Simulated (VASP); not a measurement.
Wanted: the native input for a VASP 6.6.1 run.

| Item | Value |
| --- | --- |
| Task | single point |
| Functional | LDA |
| Potentials or basis | VASP PAW LDA potentials, release 64 (Te, Pt) |
| Cutoff | 520 eV |
| k mesh | 12 × 12 × 8 |
| Occupations | gaussian, width 0.15 eV |
| Spin | collinear spin |
| Starting moments | [0.0, 0.0, 0.188, 0.188] μB |
| Fixed moment | 0.375 μB |
| Dipole correction | no |
| Further INCAR settings | ALGO = Normal; EDIFF = 1e-06; NBANDS = 28 |

The structure of TePt lies in POSCAR:

```
TePt
1.0
    4.3073750233      0.0000000000      0.0000000000
   -2.1536875117      3.7302961938      0.0000000000
    0.0000000000      0.0000000000      5.6470759316
Te Pt
2 2
Direct
    0.3333333333      0.6666666667      0.2500000000
    0.6666666667      0.3333333333      0.7500000000
    0.0000000000      0.0000000000      0.0000000000
    0.0000000000      0.0000000000      0.5000000000
```

One way to write it, as run:

INCAR

```
SYSTEM = TePt
PREC     = Accurate       ! precision mode
ENCUT    = 520            ! plane-wave cutoff, eV
EDIFF    = 1E-6           ! SCF threshold, eV
ISMEAR   = 0              ! smearing method
SIGMA    = 0.15           ! smearing width, eV
LREAL    = .FALSE.        ! projectors in reciprocal space
LASPH    = .TRUE.         ! aspherical terms in the spheres
NELM     = 150            ! most SCF steps
ALGO     = Normal         ! electronic algorithm
ISIF     = 2              ! what is computed and relaxed
LWAVE    = .FALSE.        ! write WAVECAR
LCHARG   = .FALSE.        ! write CHGCAR
ISPIN    = 2              ! spin polarisation
MAGMOM   = 0 0 0.188 0.188 ! initial moments
LORBIT   = 11             ! projections on sites
NUPDOWN  = 0.375          ! fixed moment
LMAXMIX  = 4              ! l up to which the mixer works
GGA      = CA             ! functional
NBANDS   = 28             ! bands
```

KPOINTS

```
Automatic mesh
0
G
  12 12 8
  0 0 0
```

Potentials or basis: VASP PAW LDA potentials, release 64 (Te, Pt).

Run with:

```console
$ cat potpaw_LDA.64/Te/POTCAR potpaw_LDA.64/Pt/POTCAR > POTCAR
$ mpirun -np 1 vasp_std > vasp.out
```

Results of the run:

- Pressure: -9.0 GPa
- Net moment: 0.37 μB per cell
- Site moments: Te +0.05; Pt +0.10 μB
- Valence electrons inside the program's atomic spheres: Te 3.27; Pt 9.22

Caveat: the cell stands under tension; the total moment is fixed, so each spin has its own Fermi level and the state may be an excited one.

Run time: 7.8 min on 1 thread of Intel Xeon 8259CL, with other jobs on the host, peak memory 0.44 GiB.
